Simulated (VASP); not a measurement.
# Sr (Fm-3m) in VASP: single point with r2SCAN

Aim: the single point of Sr with r2SCAN.

All numbers are computed with VASP 6.6.1; they aren't measurements. Logs are shortened: lines on timing, memory, paths and dates and some standing lists are left out, and cuts for length are marked.

### Step 1. The cell of the first run

It takes space group Fm-3m (No. 225, cubic). Conventional cell: a = 6.039 Å, b = 6.039 Å, c = 6.039 Å, α = 90.00°, β = 90.00°, γ = 90.00°. Within 5.6 Å of Sr (site symmetry m-3m) lie 12 Sr at 4.27 Å.

### Step 2. Single point, r2SCAN (55.06 Å³/atom)

POSCAR reads:

```
Sr
1.0
    0.0000000000      3.0194693353      3.0194693353
    3.0194693353      0.0000000000      3.0194693353
    3.0194693353      3.0194693353      0.0000000000
Sr
1
Direct
    0.0000000000      0.0000000000      0.0000000000
```

INCAR.step1 reads:

```
PREC = Accurate
ENCUT = 550
ISMEAR = 0
SIGMA = 0.05
LREAL = F
LASPH = T
NELM = 120
NBANDS = 11
GGA = PE
ALGO = Normal
EDIFF = 1E-5
LWAVE = T
LCHARG = F
GGA_COMPAT = F
```

INCAR.step2 reads:

```
PREC = Accurate
ENCUT = 550
EDIFF = 1E-6
ISMEAR = 0
SIGMA = 0.05
LREAL = F
LASPH = T
NELM = 120
ALGO = Normal
ISIF = 2
LWAVE = F
LCHARG = T
METAGGA = R2SCAN
LMIXTAU = T
LELF = T
LVHAR = T
NBANDS = 11
ISTART = 1
GGA_COMPAT = F
```

KPOINTS reads:

```
regular mesh
0
Gamma
  12 12 12
```

Potentials or basis: VASP PAW PBE potentials, release 64 (Sr_sv).

Command:

```sh
cat potpaw_PBE.64/Sr_sv/POTCAR > POTCAR
cp INCAR.step1 INCAR
mpirun -np 1 vasp_std > vasp.out
cp INCAR.step2 INCAR
mpirun -np 1 vasp_std > vasp.out
```

OUTCAR:

```text
PREC = Accurate
   ENCUT = 550
   EDIFF = 1E-6
   ISMEAR = 0
   LREAL = F
   LASPH = T
   NELM = 120
   ISIF = 2
   METAGGA = R2SCAN
   ISTART = 1

 ion  position               nearest neighbor table
   1  0.000  0.000  0.000-

  LATTYP: Found a face centered cubic cell.
 ALAT       =     6.0389386706

  Lattice vectors:

 A1 = (   0.0000000000,   3.0194693353,   3.0194693353)
 A2 = (   3.0194693353,   0.0000000000,   3.0194693353)
 A3 = (   3.0194693353,   3.0194693353,   0.0000000000)

Analysis of symmetry for initial positions (statically):
=====================================================================
 Subroutine PRICEL returns:
 Original cell was already a primitive cell.

 Routine SETGRP: Setting up the symmetry group for a
 face centered cubic supercell.

 Subroutine GETGRP returns: Found 48 space group operations
 (whereof 48 operations were pure point group operations)
 out of a pool of 48 trial point group operations.

The static configuration has the point symmetry O_h .

Analysis of symmetry for dynamics (positions and initial velocities):
=====================================================================
 Subroutine PRICEL returns:
 Original cell was already a primitive cell.

 Routine SETGRP: Setting up the symmetry group for a
 face centered cubic supercell.

 Subroutine GETGRP returns: Found 48 space group operations
 (whereof 48 operations were pure point group operations)
 out of a pool of 48 trial point group operations.

The dynamic configuration has the point symmetry O_h .

 Subroutine INISYM returns: Found 48 space group operations
 (whereof 48 operations are pure point group operations),
 and found     1 'primitive' translations

----------------------------------------------------------------------------------------

                                     Primitive cell

  volume of cell :      55.0582

  direct lattice vectors                    reciprocal lattice vectors
     0.000000000  3.019469335  3.019469335    -0.165592011  0.165592011  0.165592011
     3.019469335  0.000000000  3.019469335     0.165592011 -0.165592011  0.165592011
     3.019469335  3.019469335  0.000000000     0.165592011  0.165592011 -0.165592011

  length of vectors
     4.270174485  4.270174485  4.270174485     0.286813777  0.286813777  0.286813777

[... 82 lines left out ...]
   IBRION =     -1    ionic relax: 0-MD 1-quasi-New 2-CG
   NFREE  =      0    steps in history (QN), initial steepest desc. (CG)
   ISIF   =      2    stress and relaxation
   ISYM   =      2    0-nonsym 1-usesym 2-fastsym
   POTIM  = 0.5000    time-step for ionic-motion
   TEBEG  =    0.0;   TEEND  =   0.0 temperature during run
   PSTRESS=    0.0 pullay stress
   NELECT =      10.0000    total number of electrons
   NUPDOWN=      -1.0000    fix difference up-down
   EMIN   =  10.00;   EMAX   =-10.00  energy-range for DOS
   EFERMI =   0.00;   METHOD = LEGACY
   ISMEAR =     0;   SIGMA  =   0.05  broadening in eV -4-tet -1-fermi 0-gaus
   EFERMI_NEDOS =   21; number of points for ismear=-14 and -15
   IALGO  =     38    algorithm
   IMIX   =      4    mixing-type and parameters
     AMIX     =   0.40;   BMIX     =  1.00
     AMIX_MAG =   1.60;   BMIX_MAG =  1.00
  volume/ion in A,a.u.               =      55.06       371.55
  Fermi-wavevector in a.u.,A,eV,Ry     =   0.927116  1.751996 11.694814  0.859545
  Thomas-Fermi vector in A             =   2.053152
   LORBIT       =      0    0 simple, 1 ext, 2 COOP (PROOUT), +10 PAW based schemes
   METAGGA = R2SCAN    functional components
   LHFCALC =     F    Hartree Fock is set to
   AEXX    =    0.0000 exact exchange contribution
   IVDW    =     0    specifies the selected vdW correction
   LEPSILON=     F    determine dielectric tensor
   LRPA    =     F    only Hartree local field effects (RPA)
 non-spin polarized calculation
 Gauss-broadening in eV      SIGMA  =   0.05
  energy-cutoff  :      550.00
  volume of cell :       55.06
 maximum number of plane-waves:      1639
 NGX is ok and might be reduce to    36

 number of electron      10.0000000 magnetization

 Free energy of the ion-electron system (eV)
  ---------------------------------------------------
  ext. energy  EPLUGINS =         0.00000000
  ---------------------------------------------------
  free energy    TOTEN  =       -15.09550579 eV

  energy without entropy =      -15.09274016  energy(sigma->0) =      -15.09412298

 E-fermi :   1.5916     XC(G=0):  -7.7880

 val. band max:        1.5833509039   @ k =  -0.3333   0.4167   0.1667
 cond. band min:       1.6023478690   @ k =  -0.3333   0.3333   0.1667
 fundamental gap:      0.0189969651
 Fermi energy:         1.5916399021

 k-point     1 :       0.0000    0.0000    0.0000
  band No.  band energies     occupation
      1     -36.4198      2.00000
      2     -17.6789      2.00000
      3     -17.6789      2.00000
      4     -17.6789      2.00000
      5      -2.2299      2.00000
      6       4.3042      0.00000
      7       4.3042      0.00000
      8       4.3042      0.00000
      9       5.8462      0.00000
     10       5.8462      0.00000
     11       9.1146      0.00000
[... 309 lines left out ...]
 k-point    24 :      -0.4167    0.1667    0.0000
  band No.  band energies     occupation
      1     -36.4032      2.00000
      2     -17.8636      2.00000
      3     -17.7430      2.00000
      4     -17.7136      2.00000
      5       0.8793      2.00000
      6       1.6456      0.12684
      7       3.4229      0.00000
      8       4.4349      0.00000
      9       6.6175      0.00000
     10       6.9485      0.00000
     11       7.6676      0.00000

 [... further k-points ...]

------------------------ aborting loop because EDIFF is reached ----------------------------------------

  FORCE on cell =-STRESS in cart. coord.  units (eV):
  Direction    XX          YY          ZZ          XY          YZ          ZX
  --------------------------------------------------------------------------------------
  -------------------------------------------------------------------------------------
  Total        0.1199628      0.1199628      0.1199628      0.0000000      0.0000000      0.0000000
  in kB        3.4908839      3.4908839      3.4908839      0.0000000      0.0000000      0.0000000
  external PRESSURE =       3.4908839 kB  Pullay stress =       0.0000000 kB

 VOLUME and BASIS-vectors are now :
 -----------------------------------------------------------------------------
  energy-cutoff  :      550.00
  volume of cell :       55.06
      direct lattice vectors                 reciprocal lattice vectors
     0.000000000  3.019469335  3.019469335    -0.165592011  0.165592011  0.165592011
     3.019469335  0.000000000  3.019469335     0.165592011 -0.165592011  0.165592011
     3.019469335  3.019469335  0.000000000     0.165592011  0.165592011 -0.165592011

 POSITION                                       TOTAL-FORCE (eV/Angst)
 -----------------------------------------------------------------------------------
      0.00000      0.00000      0.00000         0.000000      0.000000      0.000000
 -----------------------------------------------------------------------------------
    total drift:                               -0.000000      0.000000      0.000000

  FREE ENERGIE OF THE ION-ELECTRON SYSTEM (eV)
  ---------------------------------------------------
  free  energy   TOTEN  =       -15.0955057899 eV

  energy  without entropy=      -15.0927401605  energy(sigma->0) =      -15.09412298
```

Wall time 4.8 min (1 thread of Intel Xeon 8481C, shared host); peak memory 0.23 GiB.

What came out:

| Quantity | Value |
| --- | --- |
| Free energy | -15.0955 eV |
| Pressure | 0.3 GPa |
| Band gap on the k mesh | zero (bands 5 and 6 overlap by 0.14 eV) |

Caveat: the PAW data sets were made with another functional, which shifts forces and pressure a little.
